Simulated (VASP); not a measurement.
Set up this calculation in VASP 6.6.1, as the native input.

* Task: relaxation of cell and atoms
* Functional: PBE
* Potentials or basis: VASP PAW PBE potentials, release 64 (Y_sv, Pb_d, F)
* Cutoff: 600 eV
* k mesh: 4 × 4 × 4
* Occupations: gaussian, width 0.1 eV
* Spin: no spin polarisation
* Dipole correction: no
* Further INCAR settings: ALGO = Fast; EDIFF = 1e-06; IBRION = 2; EDIFFG = -0.04; NSW = 90; ISIF = 3

The structure of Y2PbF2 lies in POSCAR:

```
Y2PbF2
1.0
    4.2108051100      0.0000000000      0.0000000000
    0.0000000000      4.2108051100      0.0000000000
    0.0000000000      0.0000000000      5.6581138500
Y Pb F
2 1 2
Direct
    0.5000000000      0.0000000000      0.5000000000
    0.0000000000      0.5000000000      0.5000000000
    0.0000000000      0.0000000000      0.0000000000
    0.5000000000      0.5000000000      0.7053193400
    0.5000000000      0.5000000000      0.2946806600
```

The cell was built from a structure type or drawn by symmetry, and may not be a known phase.

The input as run:

INCAR

```
  ALGO = Fast
  EDIFF = 1E-6
  EDIFFG = -0.04
  ENCUT = 600
  GGA = PE
  IBRION = 2
  ISIF = 3
  ISMEAR = 0
  LASPH = True
  LCHARG = False
  LREAL = False
  LWAVE = False
  NELM = 100
  NSW = 90
  PREC = Accurate
  SIGMA = 0.1
```

KPOINTS

```
k-points
0
Gamma
  4 4 4
```

Potentials or basis: VASP PAW PBE potentials, release 64 (Y_sv, Pb_d, F).

Command:

```console
$ cat potpaw_PBE.64/Y_sv/POTCAR potpaw_PBE.64/Pb_d/POTCAR potpaw_PBE.64/F/POTCAR > POTCAR
$ mpirun -np 1 vasp_std > vasp.out
```

Results of the run:

| Item | Value |
| --- | --- |
| Relaxed volume | 20.24 Å³/atom |
| Relaxed cell | a = 4.651 Å, b = 4.651 Å, c = 4.678 Å, α = 90.00°, β = 90.00°, γ = 90.00° |
| Space group after relaxing (to 0.1 Å) | P4/mmm (No. 123) |
| Energy gained by relaxing | 175.5 meV/atom |
| Ionic steps | 13 |
| Pressure after relaxing | -0.1 GPa |
| Largest force after relaxing | 0.034 eV/Å |
| Band gap on the k mesh | zero (bands 25 and 26 overlap by 0.83 eV) |

Caveat: the k points lie up to 0.34 Å⁻¹ apart in the final cell, too coarse for converged energies and pressures of a metal; a cell axis changed by over 15 % at a fixed basis, so the end point is rough; spin-orbit coupling is left out, which moves the levels of the heavy elements.

Run time: 17 min on 1 thread of Intel(R) Xeon(R) Platinum 8488C (Sapphire Rapids) (shared host), peak memory 0.35 GiB.
